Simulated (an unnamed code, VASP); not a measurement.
## Li3ZrN in VASP and in the unnamed code

File INCAR:

```
SYSTEM = Li3ZrN
PREC     = Accurate       ! precision mode
ENCUT    = 600            ! plane-wave cutoff, eV
EDIFF    = 1E-7           ! SCF threshold, eV
ISMEAR   = 0              ! smearing method
SIGMA    = 0.1            ! smearing width, eV
LREAL    = .FALSE.        ! projectors in reciprocal space
LASPH    = .TRUE.         ! aspherical terms in the spheres
NELM     = 60             ! most SCF steps
ALGO     = Normal         ! electronic algorithm
ISIF     = 3              ! what is computed and relaxed
LWAVE    = .FALSE.        ! write WAVECAR
LCHARG   = .FALSE.        ! write CHGCAR
GGA      = PE             ! functional
IBRION   = 2              ! ionic algorithm
NSW      = 90             ! ionic steps
EDIFFG   = -0.04          ! ionic threshold
```

Contents of KPOINTS:

```
regular mesh
0
G
  6 6 4
  0 0 0
```

Contents of POSCAR:

```
Li3ZrN
1.0
    4.1603571900      0.0000000000      0.0000000000
   -2.0801786000      3.6029750200      0.0000000000
    0.0000000000      0.0000000000      4.6485874500
Li Zr N
3 1 1
Direct
    0.5000000000      0.0000000000      0.5000000000
    0.0000000000      0.5000000000      0.5000000000
    0.5000000000      0.5000000000      0.5000000000
    0.0000000000      0.0000000000      0.0000000000
    0.0000000000      0.0000000000      0.5000000000
```

Input for the unnamed code:

```yaml
crystal:
  lattice:
    - [4.16035719, 0.0, 0.0]
    - [-2.0801786, 3.60297502, 0.0]
    - [0.0, 0.0, 4.64858745]
  atoms:
    - { symbol: Li, position: [0.5, 0.0, 0.5] }
    - { symbol: Li, position: [0.0, 0.5, 0.5] }
    - { symbol: Li, position: [0.5, 0.5, 0.5] }
    - { symbol: Zr, position: [0.0, 0.0, 0.0] }
    - { symbol: "N", position: [0.0, 0.0, 0.5] }
basis:
  ecutwfc: 420
kpoints:
  mp_grid: { grid: [6, 6, 4] }
hamiltonian:
  xc: pbe
scf:
  occupations: { method: gaussian, width: 0.1 }
  lower_state_search: "off"
output:
  forces: true
  stress: true
  eigenvalues: true
relax:
  adjacent_minimum: "off"
  f_tol: 0.04
  max_steps: 70
  cell: { stress_tol: 0.4 }
```

Alike in both runs: task relaxation of cell and atoms; functional PBE; k mesh 6 × 6 × 4; occupations gaussian, width 0.1 eV; no spin polarisation.

```csv
,VASP,unnamed code
version,VASP 6.6.1,unnamed code
potentials or method,"VASP PAW PBE potentials, release 64 (Li_sv, Zr_sv, N)","scalar-relativistic, plane waves, PAW"
plane-wave cutoff (eV),600,420
valence electrons in the cell,26,26
```

```csv
,VASP,unnamed code,unnamed code less VASP
"gap on the k mesh at the Fermi level, each at its own relaxed structure (eV)",none,none,-
relaxed volume (Å³/atom),14.23,14.35,+0.114
relaxed length of the cell vector where the two differ most in proportion (Å),4.392,4.412,+0.0208
```

A gap of «none» marks a metal or a gap that the smearing closes.

Noted on VASP's run: the cutoff is under 1.25 times that of the potentials, so the pressure is a little rough.

Wall times: PBE cell relaxation in the unnamed code, 5.6 s on one thread of AMD EPYC 9R45 (Zen 5). The times give a sense of scale, and aren't a controlled comparison. The hosts were shared with other jobs. The unnamed code was a development build.
